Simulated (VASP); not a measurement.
**P: single point with r2SCAN**

P:

```
CELL_PARAMETERS angstrom
2.03797 0.00000 0.00000
0.00000 2.03797 0.00000
0.00000 0.00000 2.03797
ATOMIC_POSITIONS crystal
P 0.00000 0.00000 0.00000
```

This isn't the form of P at room conditions, which is orthorhombic.

| Quantity | Value |
| --- | --- |
| Program | VASP 6.6.1 |
| Task | single point |
| Functional | r2SCAN |
| Potentials or basis | VASP PAW PBE potentials, release 64 (P) |
| Cutoff | 550 eV |
| k mesh | 20 × 20 × 20 |
| Occupations | gaussian, width 0.1 eV |
| Spin | no spin polarisation |
| Dipole correction | no |
| Further INCAR settings | ALGO = Normal; EDIFF = 1e-06; NBANDS = 8 |

- Pressure: 196.7 GPa
- Band gap on the k mesh: zero (an odd number of electrons rules out a gap without spin polarisation)

Levels at points of the mesh, in eV from the Fermi level:
| k point | band 1 | band 2 | band 3 | band 4 | band 5 | band 6 |
| --- | --- | --- | --- | --- | --- | --- |
| (0.00, 0.00, 0.00) | -24.02 | 6.38 | 6.38 | 9.63 | 9.63 | 9.63 |
| (0.50, 0.00, 0.00) | -15.95 | -14.57 | 10.64 | 16.01 | 16.01 | 18.29 |
| (0.50, 0.50, 0.00) | -8.37 | -8.37 | -6.58 | -2.79 | 22.61 | 22.61 |
| (0.50, 0.50, 0.50) | -2.28 | -2.28 | -2.28 | 2.79 | 2.79 | 2.79 |

Run time: 53 s on 1 thread of Intel Xeon 8481C, with other jobs on the host, peak memory 0.12 GiB.

Caveat: the cell stands under pressure; the PAW data sets were made with another functional, which shifts forces and pressure a little; an odd number of electrons without spin polarisation forces a metal; a magnetic or distorted state may lie lower.
